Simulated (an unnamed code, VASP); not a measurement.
# Ti: VASP beside the unnamed code

POSCAR

```
Ti
1.0
    0.0000000000      2.0147750000      2.0300000000
    2.0452250000      0.0000000000      2.0300000000
    2.0452250000      2.0147750000      0.0000000000
Ti
1
Direct
    0.0000000000      0.0000000000      0.0000000000
```

The input INCAR.step1:

```
SYSTEM = Ti
  PREC = Accurate
  ENCUT = 520
  ISMEAR = 0
  SIGMA = 0.15
  LREAL = .False.
  LASPH = .True.
  NELM = 60
  NBANDS = 12
  GGA = PE
  ALGO = Normal
  EDIFF = 1E-4
  LWAVE = .True.
  LCHARG = .False.
```

File INCAR.step2:

```
SYSTEM = Ti
  PREC = Accurate
  ENCUT = 520
  EDIFF = 1E-6
  ISMEAR = 0
  SIGMA = 0.15
  LREAL = .False.
  LASPH = .True.
  NELM = 60
  ALGO = Normal
  ISIF = 2
  LWAVE = .False.
  LCHARG = .True.
  METAGGA = R2SCAN
  LMIXTAU = .True.
  LELF = .True.
  LVHAR = .True.
  NBANDS = 12
  ISTART = 1
```

Contents of KPOINTS:

```
Automatic mesh
0
Gamma
  20 20 20
  0 0 0
```

Input for the unnamed code:

```yaml
crystal:
  lattice:
    - [0.0, 2.014775, 2.03]
    - [2.045225, 0.0, 2.03]
    - [2.045225, 2.014775, 0.0]
  atoms:
    - { symbol: Ti, position: [0.0, 0.0, 0.0] }
basis:
  ecutwfc: 500
kpoints:
  mp_grid: { grid: [20, 20, 20] }
hamiltonian:
  xc: r2scan
scf:
  occupations: { method: gaussian, width: 0.15 }
output:
  forces: true
  stress: true
  eigenvalues: true
```

Change from the starting cell: strain +0.0075 x Voigt [1, -1, 0, 0, 0, 0], atoms carried along.

Alike in both runs: task single point; functional r2SCAN; k mesh 20 × 20 × 20; occupations gaussian, width 0.15 eV; no spin polarisation.

|  | VASP | unnamed code |
| --- | --- | --- |
| version | VASP 6.6.1 | unnamed code |
| potentials or method | VASP PAW PBE potentials, release 64 (Ti_sv) | scalar-relativistic, plane waves, PAW |
| plane-wave cutoff (eV) | 520 | 500 |
| valence electrons in the cell | 12 | 12 |

|  | VASP | unnamed code | unnamed code less VASP |
| --- | --- | --- | --- |
| gap on the k mesh at the Fermi level (eV) | none | none | - |
| pressure (GPa) | 4.8 | 4.4 | -0.43 |
| traceless stress, the component that is largest in VASP (GPa) | 0.26 | 0.26 | -0.003 |

VASP's potentials were made for PBE, not for r2SCAN. A gap of «none» marks a metal or a gap that the smearing closes.

Time and hardware:

- unnamed code: 30 s of wall time on 1 thread of an Intel Xeon Platinum 8259CL (Skylake/Cascade Lake), started by `dft run input.yaml --threads 1 --pin off --max-ram 2560MiB --backend cpu --events-out ev --progress --plain --runs-dir out`.

Each time is that of a single run on a host shared with other jobs, which can slow it. A run may also have computed things that aren't shown. The unnamed code was a development build.
